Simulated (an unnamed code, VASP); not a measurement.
# One calculation of BaCaS2, two programs

File INCAR:

```
SYSTEM = BaCaS2
PREC = Accurate
ENCUT = 520
EDIFF = 1E-6
ISMEAR = 0
SIGMA = 0.01
LREAL = .FALSE.
LASPH = .TRUE.
NELM = 80
ALGO = Normal
ISIF = 2
LWAVE = .FALSE.
LCHARG = .FALSE.
GGA = PE
NBANDS = 24
```

File KPOINTS:

```
Automatic mesh
0
G
  6 6 6
  0 0 0
```

Contents of POSCAR:

```
BaCaS2
1.0
    2.1373611144      1.2340060148      7.0418321899
   -2.1373611144      1.2340060148      7.0418321899
    0.0000000000     -2.4680120295      7.0418321899
Ca Ba S
1 1 2
Direct
    1.0000000000      0.0000000000      0.0000000000
    0.5000000000      0.5000000000      0.5000000000
    0.2590901373      0.2590901373      0.2590901373
    0.7409098627      0.7409098627      0.7409098627
```

Input for the unnamed code:

```yaml
crystal:
  lattice:
    - [2.1373611144, 1.2340060148, 7.0418321899]
    - [-2.1373611144, 1.2340060148, 7.0418321899]
    - [0.0, -2.4680120295, 7.0418321899]
  atoms:
    - { symbol: Ca, position: [1.0, 0.0, 0.0] }
    - { symbol: Ba, position: [0.5, 0.5, 0.5] }
    - { symbol: S, position: [0.2590901373, 0.2590901373, 0.2590901373] }
    - { symbol: S, position: [0.7409098627, 0.7409098627, 0.7409098627] }
kpoints:
  mp_grid: { grid: [6, 6, 6] }
hamiltonian:
  xc: pbe
scf:
  occupations: { method: fixed }
output:
  optics:
    e_range: [0, 14]
    de: 0.05
    sigma: 0.1
    bands: { spectra_wanted_up_to: 14 }
  write_density: true
  write_potential: true
  elf: true
  volumetric_format: npy
```

Alike in both runs: task single point; functional PBE; k mesh 6 × 6 × 6; no spin polarisation.

|  | VASP | unnamed code |
| --- | --- | --- |
| version | VASP 6.6.1 | unnamed code |
| potentials or method | VASP PAW PBE potentials, release 64 (Ca_sv, Ba_sv, S) | plane waves, PAW |
| plane-wave cutoff (eV) | 520 | 420 |
| occupations | gaussian, width 0.01 eV | fixed |
| valence electrons in the cell | 32 | 32 |

```csv
,VASP,unnamed code,unnamed code less VASP
gap on the k mesh at the Fermi level (eV),2.05,2.12,+0.070
```

Spin-orbit coupling is off throughout.

Time and hardware:

- unnamed code: 16 s of wall time on 4 threads of an Intel Xeon 6975P-C (Granite Rapids), started by `dft run input.yaml --threads 4 --pin off --max-ram 3686MiB --backend cpu --events-out ev --progress --plain --runs-dir out`.

Each time is that of a single run on a host shared with other jobs, which can slow it. A time includes anything else that the run computed. The unnamed code was a development build. These times show the scale of the cost.
